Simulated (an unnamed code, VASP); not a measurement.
# CsI: VASP beside the unnamed code

Contents of INCAR:

```
SYSTEM = CsI
ALGO = Normal ; EDIFF = 1E-6
ENCUT = 500 ; GGA_COMPAT = .FALSE.
ISIF = 2 ; ISMEAR = -1
LASPH = .TRUE. ; LCHARG = .FALSE.
LREAL = .FALSE. ; LWAVE = .FALSE.
NBANDS = 15 ; NELM = 120
PREC = Accurate ; SIGMA = 0.01
```

File KPOINTS:

```
k-points
0
G
  7 7 7
  0 0 0
```

POSCAR

```
CsI
1.0
    4.5667000000     -0.0456670000     -0.0456670000
   -0.0456670000      4.5667000000     -0.0456670000
   -0.0456670000     -0.0456670000      4.5667000000
Cs I
1 1
Direct
    0.0000000000      0.0000000000      0.0000000000
    0.5000000000      0.5000000000      0.5000000000
```

Input for the unnamed code:

```yaml
crystal:
  lattice:
    - [4.5667, -0.045667, -0.045667]
    - [-0.045667, 4.5667, -0.045667]
    - [-0.045667, -0.045667, 4.5667]
  atoms:
    - { symbol: Cs, position: [0.0, 0.0, 0.0] }
    - { symbol: I, position: [0.5, 0.5, 0.5] }
kpoints:
  mp_grid: { grid: [7, 7, 7] }
  band_path:
    path:
      - [0.0, 0.0, 0.0]
      - [0.5, 0.0, 0.0]
      - [0.5, -0.5, 0.5]
      - [0.4804921086, -0.5195078914, 0.4804921086]
      - [0.4804921086, 0.4804921086, 0.4804921086]
      - [0.0, 0.0, 0.0]
      - [0.5, -0.5, 0.0]
    npoints: 5
scf:
  occupations: { method: fermi_dirac, width: 0.01 }
hamiltonian:
  xc: lda
  pseudopotentials: { kind: all_electron, lapw: { basis_error: 0.00025 } }
output:
  forces: true
  stress: true
  eigenvalues: true
```

Change from the starting cell: equal xy, yz and zx shear strains of -2 %.

Alike in both runs: task single point; functional LDA; k mesh 7 × 7 × 7; occupations fermi-dirac, width 0.01 eV; no spin polarisation.

```csv
,VASP,unnamed code
version,VASP 6.6.1,unnamed code
potentials or method,"VASP PAW LDA potentials, release 64 (Cs_sv, I), cutoff 500 eV","all-electron LAPW, scalar-relativistic"
```

The unnamed code gave:

| Item | Value |
| --- | --- |
| gap on the k mesh at the Fermi level (eV) | 3.55 |
| pressure (GPa) | -1.4 |
| traceless stress, the component that is largest in VASP (GPa) | 0.11 |

**Question.** What did VASP give for the same quantities?

**Answer.** gap on the k mesh at the Fermi level (eV): 3.56; pressure (GPa): -1.3; traceless stress, the component that is largest in VASP (GPa): 0.12.

LDA's correlation is that of Perdew and Zunger in VASP and of Perdew and Wang (1992) in the unnamed code. The unnamed code ran all-electron here, and VASP with PAW potentials.

Neither program's run includes spin-orbit coupling.

Cost of the runs:

|  | VASP | unnamed code |
| --- | --- | --- |
| wall time | not given | 22 s |
| run on | 1 core | 1 thread |
| processor | Intel Xeon 8259CL | Arm Neoverse N1 |
| launch command | `mpirun -np 1 vasp_std > vasp.out` | `dft run input.yaml --threads 1 --pin off --max-ram 3072MiB --backend cpu --events-out ev --progress --plain --runs-dir out` |

Each run was timed once on a host shared with other jobs, which can slow it. A run may also have computed things that aren't shown. The unnamed code was a development build.
